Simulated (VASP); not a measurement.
# HfN (Fm-3m) in VASP: notebook, part 2 of 2

VASP 6.6.1. Earlier steps stand in the parts before.

### Step 3. Single point, PBE

This run uses another cell than the first one, of 11.76 Å³/atom.

File INCAR:

```
SYSTEM = HfN
ALGO = Normal ; EDIFF = 1E-6
ENCUT = 600 ; GGA = PE
GGA_COMPAT = .False. ; ISIF = 2
ISMEAR = 0 ; LASPH = .True.
LCHARG = .True. ; LELF = .True.
LREAL = .False. ; LVHAR = .True.
LWAVE = .False. ; NBANDS = 14
NELM = 120 ; PREC = Accurate
SIGMA = 0.1
```

File KPOINTS:

```
k-points
0
Gamma
  16 16 16
  0 0 0
```

File POSCAR:

```
HfN
1.0
    0.0000000000      2.2739805844      2.2739805844
    2.2739805844      0.0000000000      2.2739805844
    2.2739805844      2.2739805844      0.0000000000
Hf N
1 1
Direct
    0.0000000000      0.0000000000      0.0000000000
    0.5000000000      0.5000000000      0.5000000000
```

Potentials or basis: VASP PAW PBE potentials, release 64 (Hf_pv, N).

Launch:

```
cat potpaw_PBE.64/Hf_pv/POTCAR potpaw_PBE.64/N/POTCAR > POTCAR
mpirun -np 1 vasp_std > vasp.out
```

It took 59 s on 1 thread of Intel Xeon 8481C, shared host; peak memory 0.21 GiB.

Results (log left out):

| Quantity | Value |
| --- | --- |
| Free energy | -21.7607 eV |
| Pressure | -2.5 GPa |
| Band gap on the k mesh | zero (an odd number of electrons rules out a gap without spin polarisation) |

Levels at points of the mesh, in eV from the Fermi level:
```csv
k point,band 4,band 5,band 6,band 7,band 8,band 9,band 10,band 11,band 12,band 13
"(0.00, 0.00, 0.00)",-17.39,-3.00,-3.00,-3.00,-0.34,-0.34,-0.34,1.61,1.92,1.92
"(0.50, 0.00, 0.00)",-14.78,-8.77,-6.08,-6.08,3.19,3.60,3.60,4.32,8.60,8.60
"(0.50, 0.50, 0.00)",-16.31,-5.41,-3.72,-3.68,-3.68,3.99,5.36,5.37,5.37,7.75
```

Caveat: spin-orbit coupling is left out, which moves the levels of the heavy elements; an odd number of electrons without spin polarisation forces a metal; a magnetic or distorted state may lie lower.

### Step 4. Single point, PBE

File INCAR:

```
SYSTEM = HfN
PREC     = Accurate       ! precision mode
ENCUT    = 600            ! plane-wave cutoff, eV
EDIFF    = 1E-6           ! SCF threshold, eV
ISMEAR   = 0              ! smearing method
SIGMA    = 0.1            ! smearing width, eV
LREAL    = .FALSE.        ! projectors in reciprocal space
LASPH    = .TRUE.         ! aspherical terms in the spheres
NELM     = 120            ! most SCF steps
ALGO     = Normal         ! electronic algorithm
ISIF     = 2              ! what is computed and relaxed
LWAVE    = .FALSE.        ! write WAVECAR
LCHARG   = .FALSE.        ! write CHGCAR
GGA      = PE             ! functional
NBANDS   = 14             ! bands
GGA_COMPAT= .FALSE.
```

File KPOINTS:

```
regular mesh
0
G
  8 8 8
  0 0 0
```

File POSCAR:

```
HfN
1.0
    0.0000000000      2.2500000000      2.2500000000
    2.2500000000      0.0000000000      2.2500000000
    2.2500000000      2.2500000000      0.0000000000
Hf N
1 1
Direct
    0.0000000000      0.0000000000      0.0000000000
    0.5000000000      0.5000000000      0.5000000000
```

Potentials or basis: VASP PAW PBE potentials, release 64 (Hf_pv, N).

Launch:

```
cat potpaw_PBE.64/Hf_pv/POTCAR potpaw_PBE.64/N/POTCAR > POTCAR
mpirun -np 1 vasp_std > vasp.out
```

OUTCAR:

```text
SYSTEM = HfN
   PREC = Accurate
   ENCUT = 600
   EDIFF = 1E-6
   ISMEAR = 0
   LREAL = .FALSE.
   LASPH = .TRUE.
   NELM = 120
   ISIF = 2
   GGA = PE

 ion  position               nearest neighbor table
   1  0.000  0.000  0.000-   2 2.25   2 2.25   2 2.25   2 2.25   2 2.25   2 2.25
   2  0.500  0.500  0.500-   1 2.25   1 2.25   1 2.25   1 2.25   1 2.25   1 2.25

  LATTYP: Found a face centered cubic cell.
 ALAT       =     4.5000000000

  Lattice vectors:

 A1 = (   0.0000000000,   2.2500000000,   2.2500000000)
 A2 = (   2.2500000000,   0.0000000000,   2.2500000000)
 A3 = (   2.2500000000,   2.2500000000,   0.0000000000)

Analysis of symmetry for initial positions (statically):
=====================================================================
 Subroutine PRICEL returns:
 Original cell was already a primitive cell.

 Routine SETGRP: Setting up the symmetry group for a
 face centered cubic supercell.

 Subroutine GETGRP returns: Found 48 space group operations
 (whereof 48 operations were pure point group operations)
 out of a pool of 48 trial point group operations.

The static configuration has the point symmetry O_h .

Analysis of symmetry for dynamics (positions and initial velocities):
[... 180 lines left out ...]
     12      10.4861      0.00000
     13      10.4861      0.00000
     14      18.0822      0.00000
[... 377 lines left out ...]
      1     -23.4623      2.00000
      2     -22.9622      2.00000
      3     -22.7976      2.00000
      4      -6.8474      2.00000
      5       0.7105      2.00000
      6       2.6979      2.00000
      7       2.7540      2.00000
      8      10.1564      0.00000
      9      10.5875      0.00000
     10      12.9232      0.00000
     11      14.9602      0.00000
     12      16.3901      0.00000
     13      17.9982      0.00000
     14      19.3607      0.00000

 [... further k-points ...]

------------------------ aborting loop because EDIFF is reached ----------------------------------------

  FORCE on cell =-STRESS in cart. coord.  units (eV):
  Direction    XX          YY          ZZ          XY          YZ          ZX
  --------------------------------------------------------------------------------------
  -------------------------------------------------------------------------------------
  Total        0.9445915      0.9445915      0.9445915      0.0000000      0.0000000     -0.0000000
  in kB       66.4319627     66.4319627     66.4319627      0.0000000      0.0000000     -0.0000000
  external PRESSURE =      66.4319627 kB  Pullay stress =       0.0000000 kB

 VOLUME and BASIS-vectors are now :
 -----------------------------------------------------------------------------
  energy-cutoff  :      600.00
  volume of cell :       22.78
      direct lattice vectors                 reciprocal lattice vectors
     0.000000000  2.250000000  2.250000000    -0.222222222  0.222222222  0.222222222
     2.250000000  0.000000000  2.250000000     0.222222222 -0.222222222  0.222222222
     2.250000000  2.250000000  0.000000000     0.222222222  0.222222222 -0.222222222

 POSITION                                       TOTAL-FORCE (eV/Angst)
 -----------------------------------------------------------------------------------
      0.00000      0.00000      0.00000         0.000000      0.000000      0.000000
      2.25000      2.25000      2.25000        -0.000000      0.000000     -0.000000
 -----------------------------------------------------------------------------------
    total drift:                                0.000000      0.000000      0.000000

  FREE ENERGIE OF THE ION-ELECTRON SYSTEM (eV)
  ---------------------------------------------------
  free  energy   TOTEN  =       -21.7346190032 eV

  energy  without entropy=      -21.7306580884  energy(sigma->0) =      -21.73263855
```

It took 14 s on 1 thread of Intel Xeon 8481C, shared host; peak memory 0.16 GiB.

Results:

| Item | Value |
| --- | --- |
| Free energy | -21.7346 eV |
| Pressure | 6.6 GPa |
| Band gap on the k mesh | zero (an odd number of electrons rules out a gap without spin polarisation) |

Caveat: the cell stands under pressure; spin-orbit coupling is left out, which moves the levels of the heavy elements; an odd number of electrons without spin polarisation forces a metal; a magnetic or distorted state may lie lower.

### Step 5. Overview

```csv
task,cell,k mesh,gap on the mesh (eV),pressure (GPa)
relaxation of cell and atoms,"relaxed from a = 3.182 Å, angles 60.0°, 2 atoms",8 × 8 × 8,none,-0.1
single point,"a = 3.216 Å, angles 60.0°, 2 atoms",16 × 16 × 16,none,-2.5
single point,"a = 3.182 Å, angles 60.0°, 2 atoms",8 × 8 × 8,none,6.6
```

Alike in all rows: level PBE; potentials or basis VASP PAW PBE potentials, release 64 (Hf_pv, N); no spin polarisation; cutoff (eV) 600; smearing gaussian 0.1 eV.

Caveats: spin-orbit coupling is left out, which moves the levels of the heavy elements; an odd number of electrons without spin polarisation forces a metal; a magnetic or distorted state may lie lower; the cell stands under pressure (at least some runs).

Total energies depend on the potentials used, so only differences within one code and one set of settings carry meaning.
